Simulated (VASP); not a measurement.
**TiO2: single point with HSE06**

Crystal: TiO2.

```
Ti O
1.0
     4.59685    0.00000    0.00000
     0.00000    4.59685    0.00000
     0.00000    0.00000    3.01256
Ti O
2 4
Direct
  0.00000 0.00000 0.00000
  0.50000 0.50000 0.50000
  0.30529 0.30529 0.00000
  0.19471 0.80529 0.50000
  0.80529 0.19471 0.50000
  0.69471 0.69471 0.00000
```

This cell differs from its parent crystal: uniaxial z strain +2.0%.

```yaml
Program: VASP 6.6.1
Task: single point
Functional: HSE06
Potentials_or_basis: VASP PAW PBE potentials, release 64 (Ti_sv, O)
Cutoff: 520 eV
k_mesh: 4 × 4 × 6
Occupations: gaussian, width 0.01 eV
Spin: no spin polarisation
Dipole_correction: no
Grid_for_exact_exchange_PRECFOCK: Fast
Further_INCAR_settings: ALGO = Normal; EDIFF = 1e-06; NBANDS = 33
Share_of_exact_exchange: 0.25
Screening_parameter: 0.2079 1/Å
```

* Pressure: -7.5 GPa
* Largest force: 0.103 eV/Å
* Band gap on the k mesh: 3.29 eV

Forces in eV/Å, atoms in the order of the input:
```
Ti   0.000  0.000  0.000
Ti   0.000  0.000  0.000
O    0.073  0.073  0.000
O   -0.073  0.073  0.000
O    0.073 -0.073  0.000
O   -0.073 -0.073  0.000
```

Stress tensor (GPa, compression positive):
```
 -5.20   0.00   0.00
  0.00  -5.20   0.00
  0.00   0.00 -12.15
```

Levels at points of the mesh, in eV from the valence-band top:
```
           k point  band 22  band 23  band 24  band 25  band 26  band 27
(0.00, 0.00, 0.00)    -0.43    -0.43     0.00     3.29     3.64     3.80
(0.50, 0.00, 0.00)    -1.85    -0.81    -0.81     4.01     4.01     4.47
(0.50, 0.50, 0.00)    -1.53    -1.10    -1.10     3.33     3.33     3.92
(0.00, 0.00, 0.50)    -2.51    -1.58    -1.58     4.42     4.42     4.59
(0.50, 0.00, 0.50)    -2.19    -1.11    -1.11     3.31     3.31     4.65
(0.50, 0.50, 0.50)    -1.35    -0.74    -0.74     4.02     4.02     4.67
```

Run time: 21 min on 4 MPI ranks on Intel(R) Xeon(R) 6975P-C (Granite Rapids) (shared host), peak memory 0.31 GiB a rank.

Caveat: the cell differs from its parent crystal (uniaxial z strain +2.0%); the stress differs along the axes, from -12 to -5 GPa; the structure was generated, so it needn't be the stable form of TiO2; the PAW data sets were made with another functional, which shifts forces and pressure a little. A k mesh can miss the band edges.
